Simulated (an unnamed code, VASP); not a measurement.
**Te2Mo: VASP beside the unnamed code**

```
Te Mo
1.0
     3.50301    0.00000    0.00000
    -1.75151    3.03370    0.00000
     0.00000    0.00000   21.63421
Te Mo
2 1
Direct
  0.66667 0.33333 0.41601
  0.66667 0.33333 0.58399
  0.33333 0.66667 0.50000
```

Alike in both runs: functional PBE; dispersion D3(BJ); k mesh 9 × 9 × 1; occupations gaussian, width 0.05 eV; no spin polarisation.

The unnamed code relaxed the structure, and its values are those at the end. VASP's run is a single point on that final structure, the one shown.

```csv
,VASP,unnamed code
version,VASP 6.6.1,unnamed code
potentials or method,"VASP PAW PBE potentials, release 64 (Te, Mo_sv)","scalar-relativistic, plane waves, PAW"
plane-wave cutoff (eV),400,420
valence electrons in the cell,26,46
```

```tsv
	VASP	unnamed code	unnamed code less VASP
gap on the k mesh at the Fermi level (eV)	1.19	1.19	+0.001
rms of the force components (eV/Å)	0.008	0.002	-0.0065
```

VASP's potentials hold 26 valence electrons a cell and the unnamed code's 46, so a difference there can come from the potentials and not from the codes.

Neither program's run includes spin-orbit coupling.

Cost of the runs:

- unnamed code: 6.2 s of wall time on 1 thread of an Intel Xeon 6975P-C (Granite Rapids), started by `dft run input.yaml --threads 1 --pin off --max-ram 2211MiB --backend cpu --events-out ev --progress --plain --runs-dir out`.

Each run was timed once on a host shared with other jobs, which can slow it. The unnamed code's time covers its whole relaxation, of 2 steps. The unnamed code was a development build. These times show the scale of the cost.
